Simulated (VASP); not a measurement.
# LiNbO3 (R-3) in VASP: notebook, part 2 of 2

VASP 6.6.1. The steps go on from the part before.

## 3. Single point, LDA

This run uses another cell than the first one, of 11.26 Å³/atom.

INCAR

```
ALGO = Normal ; EDIFF = 1E-7
ENCUT = 520 ; GGA = CA
ISIF = 2 ; ISMEAR = 0
LASPH = T ; LCHARG = T
LELF = T ; LREAL = F
LVHAR = T ; LWAVE = F
NBANDS = 45 ; NELM = 100
PREC = Accurate ; SIGMA = 0.02
```

KPOINTS

```
k-points
0
Gamma
  6 6 6
```

POSCAR

```
LiNbO3
1.0
    2.6060000000      1.5045748015      4.7853333333
   -2.6060000000      1.5045748015      4.7853333333
    0.0000000000     -3.0091496030      4.7853333333
Li Nb O
2 2 6
Direct
    0.3554954940      0.3554954940      0.3554954940
    0.6445045060      0.6445045060      0.6445045060
    0.1454362068      0.1454362068      0.1454362068
    0.8545637932      0.8545637932      0.8545637932
    0.5605952283      0.9592837757      0.2105850445
    0.2105850445      0.5605952283      0.9592837757
    0.9592837757      0.2105850445      0.5605952283
    0.4394047717      0.0407162243      0.7894149555
    0.7894149555      0.4394047717      0.0407162243
    0.0407162243      0.7894149555      0.4394047717
```

Potentials or basis: VASP PAW LDA potentials, release 64 (Li_sv, Nb_sv, O).

The run is started by

```bash
$ cat potpaw_LDA.64/Li_sv/POTCAR potpaw_LDA.64/Nb_sv/POTCAR potpaw_LDA.64/O/POTCAR > POTCAR
$ mpirun -np 1 vasp_std > vasp.out
```

OUTCAR:

```text
EDIFF = 1E-7
   ENCUT = 520
   GGA = CA
   ISIF = 2
   ISMEAR = 0
   LASPH = T
   LREAL = F
   NELM = 100
   PREC = Accurate

 ion  position               nearest neighbor table
   1  0.355  0.355  0.355-   9 2.18   8 2.18  10 2.18   7 2.25   6 2.25   5 2.25
   2  0.645  0.645  0.645-   6 2.18   5 2.18   7 2.18  10 2.25   9 2.25   8 2.25
   3  0.145  0.145  0.145-  10 1.89   8 1.89   9 1.89   7 2.11   6 2.11   5 2.11
   4  0.855  0.855  0.855-   7 1.89   5 1.89   6 1.89  10 2.11   9 2.11   8 2.11
   5  0.561  0.959  0.211-   4 1.89   3 2.11   2 2.18   1 2.25
   6  0.211  0.561  0.959-   4 1.89   3 2.11   2 2.18   1 2.25
   7  0.959  0.211  0.561-   4 1.89   3 2.11   2 2.18   1 2.25
   8  0.439  0.041  0.789-   3 1.89   4 2.11   1 2.18   2 2.25
   9  0.789  0.439  0.041-   3 1.89   4 2.11   1 2.18   2 2.25
  10  0.041  0.789  0.439-   3 1.89   4 2.11   1 2.18   2 2.25

  LATTYP: Found a trigonal (rhomboedric) cell.
 ALAT       =     5.6528219894
 COS(alpha) =     0.5749419951

  Lattice vectors:

 A1 = (   2.6060000000,   1.5045748015,   4.7853333333)
 A2 = (  -2.6060000000,   1.5045748015,   4.7853333333)
 A3 = (   0.0000000000,  -3.0091496030,   4.7853333333)

Analysis of symmetry for initial positions (statically):
=====================================================================
 Subroutine PRICEL returns:
 Original cell was already a primitive cell.

 Routine SETGRP: Setting up the symmetry group for a
 trigonal (rhombohedral) supercell.

 Subroutine GETGRP returns: Found  6 space group operations
 (whereof  6 operations were pure point group operations)
 out of a pool of 12 trial point group operations.

The static configuration has the point symmetry S_6 .

Analysis of symmetry for dynamics (positions and initial velocities):
=====================================================================
 Subroutine PRICEL returns:
 Original cell was already a primitive cell.

[... 149 lines left out ...]
   LHFCALC =     F    Hartree Fock is set to
   AEXX    =    0.0000 exact exchange contribution
   IVDW    =     0    specifies the selected vdW correction
   LEPSILON=     F    determine dielectric tensor
   LRPA    =     F    only Hartree local field effects (RPA)
 non-spin polarized calculation
 Gauss-broadening in eV      SIGMA  =   0.02
  energy-cutoff  :      520.00
  volume of cell :      112.58
 maximum number of plane-waves:      3063
   NGX = 21   NGY = 21   NGZ = 21

 number of electron      67.9999996 magnetization

 Free energy of the ion-electron system (eV)
  ---------------------------------------------------
  ext. energy  EPLUGINS =         0.00000000
  ---------------------------------------------------
  free energy    TOTEN  =       -87.08385610 eV

  energy without entropy =      -87.08385610  energy(sigma->0) =      -87.08385610

 E-fermi :   2.7757     XC(G=0): -10.9516

 val. band max:        2.5891929193   @ k =  -0.3333  -0.3333   0.1667
 cond. band min:       6.5574136103   @ k =  -0.3333   0.1667   0.1667
 fundamental gap:      3.9682206910
 Fermi energy:         2.7757367973

 k-point     1 :       0.0000    0.0000    0.0000
  band No.  band energies     occupation
      1     -51.0298      2.00000
      2     -50.9397      2.00000
      3     -38.9020      2.00000
      4     -38.8907      2.00000
      5     -27.7319      2.00000
      6     -27.7319      2.00000
[... 1141 lines left out ...]
     44      11.2514      0.00000
     45      11.3973      0.00000

 [... further k-points ...]

------------------------ aborting loop because EDIFF is reached ----------------------------------------

  FORCE on cell =-STRESS in cart. coord.  units (eV):
  Direction    XX          YY          ZZ          XY          YZ          ZX
  --------------------------------------------------------------------------------------
  -------------------------------------------------------------------------------------
  Total       -3.0616123     -3.0616123     -3.1933959     -0.0000000     -0.0000000      0.0000000
  in kB      -43.5721649    -43.5721649    -45.4476785     -0.0000000     -0.0000000      0.0000000
  external PRESSURE =     -44.1973361 kB  Pullay stress =       0.0000000 kB

 VOLUME and BASIS-vectors are now :
 -----------------------------------------------------------------------------
  energy-cutoff  :      520.00
  volume of cell :      112.58
      direct lattice vectors                 reciprocal lattice vectors
     2.606000000  1.504574802  4.785333333     0.191864927  0.110773267  0.069657286
    -2.606000000  1.504574802  4.785333333    -0.191864927  0.110773267  0.069657286
     0.000000000 -3.009149603  4.785333333     0.000000000 -0.221546535  0.069657286

 POSITION                                       TOTAL-FORCE (eV/Angst)
 -----------------------------------------------------------------------------------
      0.00000      0.00000      5.10349         0.000000     -0.000000      0.001219
      0.00000      0.00000      9.25251         0.000000     -0.000000     -0.001219
      0.00000      0.00000      2.08788         0.000000     -0.000000      0.031226
      0.00000      0.00000     12.26812         0.000000     -0.000000     -0.031226
     -1.03898      1.65309      8.28085        -0.017587     -0.037926      0.032903
     -0.91213     -1.72633      8.28085         0.041639      0.003732      0.032903
      1.95111      0.07324      8.28085        -0.024051      0.034194      0.032903
      1.03898     -1.65309      6.07515         0.017587      0.037926     -0.032903
      0.91213      1.72633      6.07515        -0.041639     -0.003732     -0.032903
     -1.95111     -0.07324      6.07515         0.024051     -0.034194     -0.032903
 -----------------------------------------------------------------------------------
    total drift:                                0.000000     -0.000000      0.000000

  FREE ENERGIE OF THE ION-ELECTRON SYSTEM (eV)
  ---------------------------------------------------
  free  energy   TOTEN  =       -87.0838560967 eV

  energy  without entropy=      -87.0838560967  energy(sigma->0) =      -87.08385610
```

OSZICAR:

```text
N       E                     dE             d eps       ncg     rms          rms(c)
DAV:   1     0.761930127322E+03    0.76193E+03   -0.36289E+04  3608   0.159E+03
DAV:   2    -0.260537278202E+02   -0.78798E+03   -0.75901E+03  4690   0.580E+02
DAV:   3    -0.987903051264E+02   -0.72737E+02   -0.72238E+02  5928   0.159E+02
DAV:   4    -0.103890298313E+03   -0.51000E+01   -0.50851E+01  6640   0.341E+01
DAV:   5    -0.104254932722E+03   -0.36463E+00   -0.36450E+00  5480   0.736E+00    0.270E+01
DAV:   6    -0.876178321111E+02    0.16637E+02   -0.78570E+01  5344   0.543E+01    0.101E+01
DAV:   7    -0.871886964420E+02    0.42914E+00   -0.94733E+00  6088   0.190E+01    0.582E+00
DAV:   8    -0.870941492824E+02    0.94547E-01   -0.85065E-01  5912   0.636E+00    0.172E+00
DAV:   9    -0.870832143221E+02    0.10935E-01   -0.12317E-01  5912   0.263E+00    0.801E-01
DAV:  10    -0.870837771841E+02   -0.56286E-03   -0.22077E-02  4544   0.907E-01    0.879E-02
DAV:  11    -0.870838392456E+02   -0.62061E-04   -0.19805E-03  6048   0.290E-01    0.495E-02
DAV:  12    -0.870838502773E+02   -0.11032E-04   -0.98830E-05  6208   0.664E-02    0.276E-02
DAV:  13    -0.870838558345E+02   -0.55572E-05   -0.16184E-05  5960   0.328E-02    0.725E-03
DAV:  14    -0.870838561102E+02   -0.27561E-06   -0.21754E-06  5771   0.837E-03    0.142E-03
DAV:  15    -0.870838560967E+02    0.13478E-07   -0.19467E-07  3168   0.284E-03
   1 F= -.87083856E+02 E0= -.87083856E+02  d E =-.517646E-41
```

stdout:

```text
POSCAR found type information on POSCAR LiNbO
 POSCAR found :  3 types and      10 ions
 scaLAPACK will be used
 LDA part: xc-table for (Slater(with rela. corr.)+CA(PZ))
 , standard interpolation
 POSCAR, INCAR and KPOINTS ok, starting setup
 FFT: planning ... GRIDC
 FFT: planning ... GRID_SOFT
 FFT: planning ... GRID
 WAVECAR not read
 entering main loop
```

It took 3.5 min on 1 thread of Intel Xeon Platinum 8559C (Emerald Rapids), shared host; peak memory 0.31 GiB.

Results:

```yaml
Free_energy: -87.0839 eV
Largest_force: 0.053 eV/Å
Band_gap_on_the_k_mesh: 3.97 eV (least direct gap 3.98 eV)
```

Forces on the atoms (eV/Å):
```
Li   0.000  0.000  0.001
Li   0.000  0.000 -0.001
Nb   0.000  0.000  0.031
Nb   0.000  0.000 -0.031
O   -0.018 -0.038  0.033
O    0.042  0.004  0.033
O   -0.024  0.034  0.033
O    0.018  0.038 -0.033
O   -0.042 -0.004 -0.033
O    0.024 -0.034 -0.033
```

Levels at points of the mesh, in eV from the valence-band top:
```
           k point  band 30  band 31  band 32  band 33  band 34  band 35  band 36  band 37  band 38  band 39
(0.00, 0.00, 0.00)    -0.52    -0.48    -0.35    -0.21    -0.21     4.45     4.66     4.90     4.90     5.08
(0.50, 0.00, 0.00)    -0.63    -0.39    -0.24    -0.17    -0.11     3.99     4.12     4.68     4.98     5.39
(0.50, 0.50, 0.00)    -0.77    -0.42    -0.31    -0.19    -0.04     3.99     4.44     4.69     4.99     5.32
(0.50, 0.50, 0.50)    -0.36    -0.34    -0.34    -0.31    -0.31     4.35     4.93     4.93     4.99     5.11
```

Caveat: the cutoff is under 1.25 times the usual one of these potentials, so pressure, stress and relaxed cells hold a basis-set (Pulay) error.

## 4. Single point, LDA

This run uses another cell than the first one, of 10.59 Å³/atom.

INCAR

```
SYSTEM = LiNbO3
PREC     = Accurate       ! precision mode
ENCUT    = 910            ! plane-wave cutoff, eV
EDIFF    = 1E-6           ! SCF threshold, eV
ISMEAR   = 0              ! smearing method
SIGMA    = 0.02           ! smearing width, eV
LREAL    = .False.        ! projectors in reciprocal space
LASPH    = .True.         ! aspherical terms in the spheres
NELM     = 120            ! most SCF steps
ALGO     = Normal         ! electronic algorithm
ISIF     = 2              ! what is computed and relaxed
LWAVE    = .False.        ! write WAVECAR
LCHARG   = .True.         ! write CHGCAR
GGA      = CA             ! functional
LELF     = .True.         ! ELF
LVHAR    = .True.       
NBANDS   = 45             ! bands
GGA_COMPAT= .False.
```

KPOINTS

```
regular mesh
0
Gamma
  6 6 6
  0 0 0
```

POSCAR

```
LiNbO3
1.0
    2.5728411689      1.4854305414      4.6197937252
   -2.5728411689      1.4854305414      4.6197937252
    0.0000000000     -2.9708610829      4.6197937252
Li Nb O
2 2 6
Direct
    0.3567148015      0.3567148015      0.3567148015
    0.6432851985      0.6432851985      0.6432851985
    0.1441166009      0.1441166009      0.1441166009
    0.8558833991      0.8558833991      0.8558833991
    0.5602157306      0.9564037440      0.2200140673
    0.2200140673      0.5602157306      0.9564037440
    0.9564037440      0.2200140673      0.5602157306
    0.4397842694      0.0435962560      0.7799859327
    0.7799859327      0.4397842694      0.0435962560
    0.0435962560      0.7799859327      0.4397842694
```

Potentials or basis: VASP PAW LDA potentials, release 64 (Li_sv, Nb_sv, O_h).

The run is started by

```bash
$ cat potpaw_LDA.64/Li_sv/POTCAR potpaw_LDA.64/Nb_sv/POTCAR potpaw_LDA.64/O_h/POTCAR > POTCAR
$ mpirun -np 1 vasp_std > vasp.out
```

OUTCAR:

```text
SYSTEM = LiNbO3
   PREC = Accurate
   ENCUT = 910
   EDIFF = 1E-6
   ISMEAR = 0
   LREAL = .False.
   LASPH = .True.
   NELM = 120
   ISIF = 2
   GGA = CA

 ion  position               nearest neighbor table
   1  0.357  0.357  0.357-
   2  0.643  0.643  0.643-
   3  0.144  0.144  0.144-  10 1.88   8 1.88   9 1.88   6 2.10   7 2.10   5 2.10   4 3.04   4 3.04
                             4 3.04
   4  0.856  0.856  0.856-   7 1.88   5 1.88   6 1.88   9 2.10  10 2.10   8 2.10   3 3.04   3 3.04
                             3 3.04
[... 1375 lines left out ...]
  in kB       -2.7760178     -2.7760178     -2.9935211     -0.0000000      0.0000000     -0.0000000
  external PRESSURE =      -2.8485189 kB  Pullay stress =       0.0000000 kB

 VOLUME and BASIS-vectors are now :
 -----------------------------------------------------------------------------
  energy-cutoff  :      910.00
  volume of cell :      105.93
      direct lattice vectors                 reciprocal lattice vectors
     2.572841169  1.485430541  4.619793725     0.194337686  0.112200916  0.072153294
    -2.572841169  1.485430541  4.619793725    -0.194337686  0.112200916  0.072153294
     0.000000000 -2.970861083  4.619793725     0.000000000 -0.224401831  0.072153294

 POSITION                                       TOTAL-FORCE (eV/Angst)
 -----------------------------------------------------------------------------------
      0.00000     -0.00000      4.94385        -0.000000     -0.000000      0.000626
      0.00000     -0.00000      8.91553        -0.000000      0.000000     -0.000626
      0.00000     -0.00000      1.99737        -0.000000     -0.000000      0.011270
      0.00000     -0.00000     11.86201        -0.000000      0.000000     -0.011270
     -1.01933      1.59920      8.02289        -0.003577     -0.015082      0.017105
     -0.87528     -1.68237      8.02289         0.014850      0.004443      0.017105
      1.89461      0.08316      8.02289        -0.011273      0.010639      0.017105
      1.01933     -1.59920      5.83649         0.003577      0.015082     -0.017105
      0.87528      1.68237      5.83649        -0.014850     -0.004443     -0.017105
     -1.89461     -0.08316      5.83649         0.011273     -0.010639     -0.017105
 -----------------------------------------------------------------------------------
    total drift:                               -0.000000      0.000000      0.000000

  FREE ENERGIE OF THE ION-ELECTRON SYSTEM (eV)
  ---------------------------------------------------
  free  energy   TOTEN  =       -87.2766326694 eV

  energy  without entropy=      -87.2766326694  energy(sigma->0) =      -87.27663267
```

stdout:

```text
POSCAR found type information on POSCAR LiNbO
 POSCAR found :  3 types and      10 ions
 scaLAPACK will be used
 LDA part: xc-table for (Slater(with rela. corr.)+CA(PZ))
 , standard interpolation
 POSCAR, INCAR and KPOINTS ok, starting setup
 FFT: planning ... GRIDC
 FFT: planning ... GRID_SOFT
 FFT: planning ... GRID
 WAVECAR not read
 entering main loop
```

Wall time 20 min (1 thread of Intel Xeon Platinum 8375C at 2.90GHz (Ice Lake), shared host); peak memory 0.53 GiB.

What came out:

| Property | Result |
| --- | --- |
| Free energy | -87.2766 eV |
| Pressure | -0.3 GPa |
| Largest force | 0.023 eV/Å |
| Band gap on the k mesh | 3.95 eV (least direct gap 3.96 eV) |

Forces on the atoms (eV/Å):
```
Li   0.000  0.000  0.001
Li   0.000  0.000 -0.001
Nb   0.000  0.000  0.011
Nb   0.000  0.000 -0.011
O   -0.004 -0.015  0.017
O    0.015  0.004  0.017
O   -0.011  0.011  0.017
O    0.004  0.015 -0.017
O   -0.015 -0.004 -0.017
O    0.011 -0.011 -0.017
```

Caveat: the cutoff is under 1.25 times the usual one of these potentials, so pressure, stress and relaxed cells hold a basis-set (Pulay) error. A k mesh can miss the band edges.

## 5. Single point, LDA

This run uses another cell than the first one, of 10.59 Å³/atom.

INCAR

```
PREC     = Accurate       # precision mode
ENCUT    = 910            # plane-wave cutoff, eV
EDIFF    = 1E-6           # SCF threshold, eV
ISMEAR   = 0              # smearing method
SIGMA    = 0.05           # smearing width, eV
LREAL    = False          # projectors in reciprocal space
LASPH    = True           # aspherical terms in the spheres
NELM     = 120            # most SCF steps
ALGO     = Normal         # electronic algorithm
ISIF     = 2              # what is computed and relaxed
LWAVE    = False          # write WAVECAR
LCHARG   = False          # write CHGCAR
GGA      = CA             # functional
NBANDS   = 45             # bands
GGA_COMPAT= False
```

KPOINTS

```
Automatic mesh
0
Gamma
  6 6 6
```

POSCAR is that of step 4.

The run is started by

```bash
$ cat potpaw_LDA.64/Li_sv/POTCAR potpaw_LDA.64/Nb_sv/POTCAR potpaw_LDA.64/O_h/POTCAR > POTCAR
$ mpirun -np 1 vasp_std > vasp.out
```

Run time: 11 min. Hardware: 1 thread of AMD EPYC 7R43 (Zen 3), shared host; peak memory 0.49 GiB.

Results (log left out):

```yaml
Free_energy: -87.2766 eV
Pressure: -0.3 GPa
Largest_force: 0.023 eV/Å
Band_gap_on_the_k_mesh: 3.95 eV (least direct gap 3.96 eV)
```

Forces in eV/Å, atoms in the order of the input:
```
Li   0.000  0.000  0.001
Li   0.000  0.000 -0.001
Nb   0.000  0.000  0.011
Nb   0.000  0.000 -0.011
O   -0.004 -0.015  0.017
O    0.015  0.004  0.017
O   -0.011  0.011  0.017
O    0.004  0.015 -0.017
O   -0.015 -0.004 -0.017
O    0.011 -0.011 -0.017
```

Levels at points of the mesh, in eV from the valence-band top:
```csv
k point,band 32,band 33,band 34,band 35,band 36,band 37
"(0.00, 0.00, 0.00)",-0.34,-0.22,-0.22,4.39,4.77,4.88
"(0.50, 0.00, 0.00)",-0.26,-0.18,-0.13,3.98,4.05,4.78
"(0.50, 0.50, 0.00)",-0.33,-0.23,-0.08,3.97,4.48,4.76
"(0.50, 0.50, 0.50)",-0.37,-0.33,-0.33,4.35,4.91,4.91
```

Caveat: the cutoff is under 1.25 times the usual one of these potentials, so pressure, stress and relaxed cells hold a basis-set (Pulay) error. A k mesh can miss the band edges.

## 6. The runs side by side

| potentials or basis | cell | cutoff (eV) | smearing | gap on the mesh (eV) | pressure (GPa) | largest force (eV/Å) |
| --- | --- | --- | --- | --- | --- | --- |
| VASP PAW LDA potentials, release 64 (Li_sv, Nb_sv, O) | a = 5.646 Å, angles 54.9°, 10 atoms, atomic positions A | 520 | gaussian 0.02 eV | 3.97 | - | 0.05 |
| VASP PAW LDA potentials, release 64 (Li_sv, Nb_sv, O) | a = 5.653 Å, angles 54.9°, 10 atoms, atomic positions B | 520 | gaussian 0.02 eV | 3.97 | - | 0.05 |
| VASP PAW LDA potentials, release 64 (Li_sv, Nb_sv, O_h) | a = 5.493 Å, angles 55.9°, 10 atoms, atomic positions C | 910 | gaussian 0.02 eV | 3.95 | -0.3 | 0.02 |
| VASP PAW LDA potentials, release 64 (Li_sv, Nb_sv, O_h) | a = 5.493 Å, angles 55.9°, 10 atoms, atomic positions C | 910 | gaussian 0.05 eV | 3.95 | -0.3 | 0.02 |

Alike in all rows: task single point; level LDA; no spin polarisation; k mesh 6 × 6 × 6.

Caveats: the cutoff is under 1.25 times the usual one of these potentials, so pressure, stress and relaxed cells hold a basis-set (Pulay) error.

Total energies depend on the potentials used, so only differences within one code and one set of settings carry meaning.
